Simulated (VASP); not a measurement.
Set up this calculation in VASP 6.6.1, as the native input.

* Task: single point
* Functional: PBE
* Dispersion: D3(BJ)
* Potentials or basis: VASP PAW PBE potentials, release 64 (H, C, Si)
* Cutoff: 520 eV
* k mesh: 2 × 2 × 1
* Occupations: fermi-dirac, width 0.02 eV
* Spin: collinear spin
* Starting moments: [0.0, 0.0, 0.0, 0.0, 0.0, 0.0, 0.0, 0.0, 0.0, 0.0, 0.0, 0.0, 0.0, 0.0, 0.0, 0.0, 0.0, 0.0, 0.0, 0.0, 0.0, 0.0, 0.0, 1.0] μB
* Dipole correction: no
* Further INCAR settings: ALGO = Normal; EDIFF = 1e-06; NBANDS = 60; NELMDL = -8

The structure of SiH7C16 lies in POSCAR:

```
SiH7C16
1.0
    5.0487420000      0.0000000000      0.0000000000
    2.5243710000      4.3723390000      0.0000000000
    0.0000000000      0.0000000000     18.6764260000
H C Si
7 16 1
Direct
    0.1666721879      0.1666613682      0.0535434349
    0.6666779319      0.1666613682      0.0535434349
    0.1666715721      0.6666683439      0.0535434349
    0.6666575092      0.6666683439      0.0535434349
    0.6794020402      0.6164206389      0.4187471414
    1.2028036377      0.4700001532      0.4201499794
    0.8266335631      0.9936100563      0.4158718590
    0.1666721879      0.1666613682      0.1124412133
    0.6666779319      0.1666613682      0.1124412133
    0.1666715721      0.6666683439      0.1124412133
    0.6666575092      0.6666683439      0.1124412133
   -0.1666613682      0.3333227364      0.1400321453
    0.3333443758      0.3333227364      0.1400321453
   -0.1666619840      0.8333297121      0.1400321453
    0.3333437600      0.8333297121      0.1400321453
   -0.1666348320      0.3336658022      0.2331548873
    0.3329435313      0.3336886733      0.2331655960
   -0.1668022745      0.8336499068      0.2313611823
    0.3334611794      0.8330552594      0.2332512655
   -0.0006589354     -0.0000686132      0.2422947517
    0.5007729064     -0.0000686132      0.2423268777
   -0.0014811060      0.5028887284      0.2458714531
    0.5002140318      0.4995495546      0.2420805779
    0.9050429269      0.6891505897      0.3855716292
```

The input as run:

INCAR

```
PREC = Accurate
ENCUT = 520
EDIFF = 1E-6
ISMEAR = -1
SIGMA = 0.02
LREAL = F
LASPH = T
NELM = 200
ALGO = Normal
ISIF = 2
LWAVE = F
LCHARG = F
ISPIN = 2
MAGMOM = 0 0 0 0 0 0 0 0 0 0 0 0 0 0 0 0 0 0 0 0 0 0 0 1
LORBIT = 11
GGA = PE
IVDW = 12
NBANDS = 60
GGA_COMPAT = F
NELMDL = -8
```

KPOINTS

```
Automatic mesh
0
Gamma
  2 2 1
```

Potentials or basis: VASP PAW PBE potentials, release 64 (H, C, Si).

Launch:

```console
$ cat potpaw_PBE.64/H/POTCAR potpaw_PBE.64/C/POTCAR potpaw_PBE.64/Si/POTCAR > POTCAR
$ mpirun -np 1 vasp_std > vasp.out
```

It gave:

```yaml
Largest_force: 4.314 eV/Å
Band_gap_on_the_k_mesh: 0.21 eV (least direct gap 0.48 eV)
Net_moment: 1.00 μB per cell
Site_moments: H +0.00, +0.01 (each value once); C -0.02, -0.00, +0.01, +0.02, +0.06, -0.04, +0.35, +0.34, +0.05, -0.33 (each value once); Si -0.01 μB
Valence_electrons_inside_the_program's_atomic_spheres: H 0.69, 0.58 (each value once); C 2.59, 2.49, 2.51, 2.58, 2.57, 2.55, 2.60 (each value once); Si 1.68
Dispersion_energy_per_atom: -0.109 eV
```

Caveat: the k points lie up to 0.72 Å⁻¹ apart; there is no dipole correction, which matters where the two faces differ.

Wall time 15 min on 1 thread of Oxide Virtual Turin-like Processor, with other jobs on the host, peak memory 0.73 GiB.
